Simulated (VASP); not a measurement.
# LaSc3F2 (P4mm) in VASP: a series of runs

Runs on LaSc3F2. Level: PBE. Tasks: single point.

All numbers are computed with VASP 6.6.1; they aren't measurements. Logs are shortened: lines on timing, memory, paths and dates and some standing lists are left out, and cuts for length are marked.

## (1) The cell of the first run

The structure is tetragonal, space group P4mm (No. 99). Conventional cell: a = 3.848 Å, b = 3.848 Å, c = 8.690 Å, α = 90.00°, β = 90.00°, γ = 90.00°. Within 4.1 Å of La (site symmetry 4mm) lie 4 F at 2.78 Å and 9 Sc at 3.55 to 4.04 Å and 4 La at 3.85 Å. Sc (site symmetry 4mm) has 4 F at 2.16 Å within 2.9 Å. Within 4.0 Å of Sc (site symmetry 4mm) lie 9 Sc at 3.01 to 3.85 Å and 4 La at 3.55 Å. Sc (site symmetry 4mm) has 12 Sc at 3.01 to 3.85 Å and 1 La at 3.57 Å and 4 F at 3.66 Å within 4.0 Å. F (site symmetry 2mm) has 2 Sc at 2.16 Å and 4 F at 2.72 Å and 2 La at 2.78 Å within 2.9 Å.

## (2) Single point, PBE

Input file INCAR:

```
SYSTEM = LaSc3F2
PREC     = Accurate       ! precision mode
ENCUT    = 600            ! plane-wave cutoff, eV
EDIFF    = 1E-6           ! SCF threshold, eV
ISMEAR   = 0              ! smearing method
SIGMA    = 0.1            ! smearing width, eV
LREAL    = .FALSE.        ! projectors in reciprocal space
LASPH    = .TRUE.         ! aspherical terms in the spheres
NELM     = 200            ! most SCF steps
ALGO     = Normal         ! electronic algorithm
ISIF     = 2              ! what is computed and relaxed
LWAVE    = .FALSE.        ! write WAVECAR
LCHARG   = .FALSE.        ! write CHGCAR
GGA      = PE             ! functional
NBANDS   = 38             ! bands
GGA_COMPAT= .FALSE.      
LMAXMIX  = 6              ! l up to which the mixer works
```

Input file KPOINTS:

```
regular mesh
0
G
  4 4 2
  0 0 0
```

Input file POSCAR:

```
LaSc3F2
1.0
    3.8478771190      0.0000000000      0.0000000000
    0.0000000000      3.8478771190      0.0000000000
    0.0000000000      0.0000000000      8.6904152855
La Sc F
1 3 2
Direct
    0.5000000000      0.5000000000      0.7893887650
    0.0000000000      0.0000000000      0.1326714316
    0.0000000000      0.0000000000      0.5273447709
    0.5000000000      0.5000000000      0.3783365172
    0.0000000000      0.5000000000      0.0196292577
    0.5000000000      0.0000000000      0.0196292577
```

Potentials or basis: VASP PAW PBE potentials, release 64 (La, Sc_sv, F).

The run is started by

```sh
$ cat potpaw_PBE.64/La/POTCAR potpaw_PBE.64/Sc_sv/POTCAR potpaw_PBE.64/F/POTCAR > POTCAR
$ mpirun -np 1 vasp_std > vasp.out
```

OUTCAR:

```text
SYSTEM = LaSc3F2
   PREC = Accurate
   ENCUT = 600
   EDIFF = 1E-6
   ISMEAR = 0
   LREAL = .FALSE.
   LASPH = .TRUE.
   NELM = 200
   ISIF = 2
   GGA = PE

 ion  position               nearest neighbor table
   1  0.500  0.500  0.789-   5 2.78   6 2.78   6 2.78   5 2.78   3 3.55   3 3.55   3 3.55   3 3.55

   2  0.000  0.000  0.133-   5 2.16   6 2.16   5 2.16   6 2.16
   3  0.000  0.000  0.527-   4 3.01   4 3.01   4 3.01   4 3.01   1 3.55   1 3.55   1 3.55   1 3.55

   4  0.500  0.500  0.378-   3 3.01   3 3.01   3 3.01   3 3.01
   5  0.000  0.500  0.020-   2 2.16   2 2.16   1 2.78   1 2.78
   6  0.500  0.000  0.020-   2 2.16   2 2.16   1 2.78   1 2.78

  LATTYP: Found a simple tetragonal cell.
 ALAT       =     3.8478771190
 C/A-ratio  =     2.2584960530

  Lattice vectors:

 A1 = (   3.8478771190,   0.0000000000,   0.0000000000)
 A2 = (   0.0000000000,   3.8478771190,   0.0000000000)
 A3 = (   0.0000000000,   0.0000000000,   8.6904152855)

Analysis of symmetry for initial positions (statically):
=====================================================================
 Subroutine PRICEL returns:
 Original cell was already a primitive cell.

 Routine SETGRP: Setting up the symmetry group for a
 simple tetragonal supercell.

 Subroutine GETGRP returns: Found  8 space group operations
 (whereof  8 operations were pure point group operations)
 out of a pool of 16 trial point group operations.

The static configuration has the point symmetry C_4v.

Analysis of symmetry for dynamics (positions and initial velocities):
=====================================================================
 Subroutine PRICEL returns:
 Original cell was already a primitive cell.

 Routine SETGRP: Setting up the symmetry group for a
 simple tetragonal supercell.

 Subroutine GETGRP returns: Found  8 space group operations
 (whereof  8 operations were pure point group operations)
 out of a pool of 16 trial point group operations.

The dynamic configuration has the point symmetry C_4v.

 Subroutine INISYM returns: Found  8 space group operations
 (whereof  8 operations are pure point group operations),
 and found     1 'primitive' translations

----------------------------------------------------------------------------------------

                                     Primitive cell

  volume of cell :     128.6717

  direct lattice vectors                    reciprocal lattice vectors
     3.847877119  0.000000000  0.000000000     0.259883559  0.000000000  0.000000000
     0.000000000  3.847877119  0.000000000     0.000000000  0.259883559  0.000000000
     0.000000000  0.000000000  8.690415286     0.000000000  0.000000000  0.115069300

  length of vectors
     3.847877119  3.847877119  8.690415286     0.259883559  0.259883559  0.115069300

  position of ions in fractional coordinates (direct lattice)
     0.500000000  0.500000000  0.789388765
     0.000000000  0.000000000  0.132671432
     0.000000000  0.000000000  0.527344771
     0.500000000  0.500000000  0.378336517
     0.000000000  0.500000000  0.019629258
     0.500000000  0.000000000  0.019629258

  ion indices of the primitive-cell ions
   primitive index   ion index
                 1           1
                 2           2
                 3           3
                 4           4
                 5           5
                 6           6

----------------------------------------------------------------------------------------

 KPOINTS: regular mesh

Automatic generation of k-mesh.
 Grid dimensions read from file:
 generate k-points for:    4    4    2

 Generating k-lattice:

  Cartesian coordinates                     Fractional coordinates (reciprocal lattice)
     0.064970890  0.000000000  0.000000000     0.250000000  0.000000000  0.000000000
     0.000000000  0.064970890  0.000000000     0.000000000  0.250000000  0.000000000
     0.000000000  0.000000000  0.057534650     0.000000000  0.000000000  0.500000000

  Length of vectors
     0.064970890  0.064970890  0.057534650

  Shift w.r.t. Gamma in fractional coordinates (k-lattice)
     0.000000000  0.000000000  0.000000000

 Subroutine IBZKPT returns following result:
 ===========================================

 Found     12 irreducible k-points:

 Following reciprocal coordinates:
            Coordinates               Weight
  0.000000  0.000000  0.000000      1.000000
  0.250000  0.000000  0.000000      4.000000
  0.500000  0.000000  0.000000      2.000000
  0.250000  0.250000  0.000000      4.000000
  0.500000  0.250000  0.000000      4.000000
  0.500000  0.500000  0.000000      1.000000
  0.000000  0.000000  0.500000      1.000000
  0.250000  0.000000  0.500000      4.000000
  0.500000  0.000000  0.500000      2.000000
  0.250000  0.250000  0.500000      4.000000
  0.500000  0.250000  0.500000      4.000000
  0.500000  0.500000  0.500000      1.000000
   k-points           NKPTS =     12   k-points in BZ     NKDIM =     12   number of bands    NBANDS=     38
   number of dos      NEDOS =    301   number of ions     NIONS =      6
   total plane-waves  NPLWV =  71680
   dimension x,y,z NGX =    32 NGY =   32 NGZ =   70
   dimension x,y,z NGXF=    64 NGYF=   64 NGZF=  140
   ions per type =               1   3   2
   NGX,Y,Z   is equivalent  to a cutoff of  13.83, 13.83, 13.39 a.u.
   NGXF,Y,Z  is equivalent  to a cutoff of  27.65, 27.65, 26.78 a.u.
 SYSTEM =  LaSc3F2
   PREC   = accura    normal or accurate (medium, high low for compatibility)
   ISTART =      0    job   : 0-new  1-cont  2-samecut
   ICHARG =      2    charge: 1-file 2-atom 10-const
   ISPIN  =      1    spin polarized calculation?
   LNONCOLLINEAR =      F non collinear calculations
   LSORBIT =      F    spin-orbit coupling
   LASPH  =      T    aspherical Exc in radial PAW
   ENCUT  =  600.0 eV  44.10 Ry    6.64 a.u.   7.69  7.69 17.36*2*pi/ulx,y,z
   NELM   =    200;   NELMIN=  2; NELMDL= -5     # of ELM steps
   EDIFF  = 0.1E-05   stopping-criterion for ELM
   LREAL  =      F    real-space projection
   EDIFFG = 0.1E-04   stopping-criterion for IOM
   NSW    =      0    number of steps for IOM
   IBRION =     -1    ionic relax: 0-MD 1-quasi-New 2-CG
   NFREE  =      0    steps in history (QN), initial steepest desc. (CG)
   ISIF   =      2    stress and relaxation
   ISYM   =      2    0-nonsym 1-usesym 2-fastsym
   POTIM  = 0.5000    time-step for ionic-motion
   TEBEG  =    0.0;   TEEND  =   0.0 temperature during run
   PSTRESS=    0.0 pullay stress
   NELECT =      58.0000    total number of electrons
   NUPDOWN=      -1.0000    fix difference up-down
   EMIN   =  10.00;   EMAX   =-10.00  energy-range for DOS
   EFERMI =   0.00;   METHOD = LEGACY
   ISMEAR =     0;   SIGMA  =   0.10  broadening in eV -4-tet -1-fermi 0-gaus
   EFERMI_NEDOS =   21; number of points for ismear=-14 and -15
   IALGO  =     38    algorithm
   IMIX   =      4    mixing-type and parameters
     AMIX     =   0.40;   BMIX     =  1.00
     AMIX_MAG =   1.60;   BMIX_MAG =  1.00
  volume/ion in A,a.u.               =      21.45       144.72
  Fermi-wavevector in a.u.,A,eV,Ry     =   1.255230  2.372040 21.437359  1.575601
  Thomas-Fermi vector in A             =   2.388996
   LORBIT       =      0    0 simple, 1 ext, 2 COOP (PROOUT), +10 PAW based schemes
   GGA     = PE    functional components
   LHFCALC =     F    Hartree Fock is set to
   AEXX    =    0.0000 exact exchange contribution
   IVDW    =     0    specifies the selected vdW correction
   LEPSILON=     F    determine dielectric tensor
   LRPA    =     F    only Hartree local field effects (RPA)
 non-spin polarized calculation
 Gauss-broadening in eV      SIGMA  =   0.10
  energy-cutoff  :      600.00
  volume of cell :      128.67
 maximum number of plane-waves:      4314
 NGX is ok and might be reduce to    32

 number of electron      57.9999991 magnetization

 Free energy of the ion-electron system (eV)
  ---------------------------------------------------
  ext. energy  EPLUGINS =         0.00000000
  ---------------------------------------------------
  free energy    TOTEN  =       -36.80502975 eV

  energy without entropy =      -36.74504717  energy(sigma->0) =      -36.77503846

 E-fermi :   5.2969     XC(G=0):  -9.7652

 val. band max:        5.2551652873   @ k =   0.2500   0.2500   0.5000
 cond. band min:       5.3102885499   @ k =   0.2500   0.2500   0.0000
 fundamental gap:      0.0551232626
 Fermi energy:         5.2968655519

 k-point     1 :       0.0000    0.0000    0.0000
  band No.  band energies     occupation
      1     -45.6502      2.00000
      2     -44.3618      2.00000
      3     -44.1597      2.00000
      4     -27.9365      2.00000
      5     -24.3609      2.00000
      6     -24.3609      2.00000
[... 30 lines left out ...]
     37       6.7411      0.00000
     38       6.7420      0.00000

 k-point     2 :       0.2500    0.0000    0.0000
  band No.  band energies     occupation
      1     -45.6480      2.00000
      2     -44.3544      2.00000
      3     -44.1650      2.00000
      4     -27.9102      2.00000
      5     -24.5211      2.00000
      6     -24.3584      2.00000
[... 30 lines left out ...]
     37       6.8173      0.00000
     38       6.8883      0.00000

 k-point     3 :       0.5000    0.0000    0.0000
  band No.  band energies     occupation
      1     -45.6457      2.00000
      2     -44.3465      2.00000
      3     -44.1708      2.00000
      4     -27.8837      2.00000
      5     -24.6441      2.00000
      6     -24.3560      2.00000
[... 30 lines left out ...]
     37       6.8169      0.00000
[... 289 lines left out ...]
 k-point    11 :       0.5000    0.2500    0.5000
  band No.  band energies     occupation
      1     -45.6435      2.00000
      2     -44.3453      2.00000
      3     -44.1696      2.00000
      4     -27.8578      2.00000
      5     -24.6412      2.00000
      6     -24.5130      2.00000
[... 30 lines left out ...]
     37       6.8025      0.00000
     38       6.9262      0.00000

 k-point    12 :       0.5000    0.5000    0.5000
  band No.  band energies     occupation
      1     -45.6413      2.00000
      2     -44.3441      2.00000
      3     -44.1684      2.00000
      4     -27.8316      2.00000
      5     -24.6384      2.00000
      6     -24.6384      2.00000
[... 30 lines left out ...]
     37       6.7682      0.00000
     38       7.0282      0.00000

------------------------ aborting loop because EDIFF is reached ----------------------------------------

  FORCE on cell =-STRESS in cart. coord.  units (eV):
  Direction    XX          YY          ZZ          XY          YZ          ZX
  --------------------------------------------------------------------------------------
  -------------------------------------------------------------------------------------
  Total        0.1024727      0.1024727     -0.1465497      0.0000000      0.0000000      0.0000000
  in kB        1.2759566      1.2759566     -1.8247882      0.0000000      0.0000000      0.0000000
  external PRESSURE =       0.2423750 kB  Pullay stress =       0.0000000 kB

 VOLUME and BASIS-vectors are now :
 -----------------------------------------------------------------------------
  energy-cutoff  :      600.00
  volume of cell :      128.67
      direct lattice vectors                 reciprocal lattice vectors
     3.847877119  0.000000000  0.000000000     0.259883559  0.000000000  0.000000000
     0.000000000  3.847877119  0.000000000     0.000000000  0.259883559  0.000000000
     0.000000000  0.000000000  8.690415286     0.000000000  0.000000000  0.115069300

 POSITION                                       TOTAL-FORCE (eV/Angst)
 -----------------------------------------------------------------------------------
      1.92394      1.92394      6.86012         0.000000     -0.000000      0.023584
      0.00000      0.00000      1.15297         0.000000      0.000000      0.089236
      0.00000      0.00000      4.58285         0.000000      0.000000     -0.052242
      1.92394      1.92394      3.28790        -0.000000      0.000000     -0.026356
      0.00000      1.92394      0.17059         0.000000      0.000000     -0.017111
      1.92394      0.00000      0.17059         0.000000      0.000000     -0.017111
 -----------------------------------------------------------------------------------
    total drift:                                0.000000      0.000000     -0.001161

  FREE ENERGIE OF THE ION-ELECTRON SYSTEM (eV)
  ---------------------------------------------------
  free  energy   TOTEN  =       -36.8050297454 eV

  energy  without entropy=      -36.7450471741  energy(sigma->0) =      -36.77503846
```

Wall time 83 s (1 thread of Intel Xeon 8481C, shared host); peak memory 0.3 GiB.

What came out:

- Free energy: -36.8050 eV
- Pressure: 0.0 GPa
- Largest force: 0.089 eV/Å
- Band gap on the k mesh: zero (bands 29 and 30 overlap by 0.50 eV)

Forces on the atoms (eV/Å):
```
La   0.000  0.000  0.024
Sc   0.000  0.000  0.089
Sc   0.000  0.000 -0.052
Sc   0.000  0.000 -0.026
F    0.000  0.000 -0.017
F    0.000  0.000 -0.017
```

Stress tensor (GPa, compression positive):
```
 0.13  0.00  0.00
 0.00  0.13  0.00
 0.00  0.00 -0.18
```

Caveat: the k points lie up to 0.41 Å⁻¹ apart, too coarse for converged energies and pressures of a metal; spin-orbit coupling is left out, which moves the levels of the heavy elements.

(Continued in part 2 of 2.)

The gap in the log of VASP goes by the Fermi energy; the results here count the filled bands.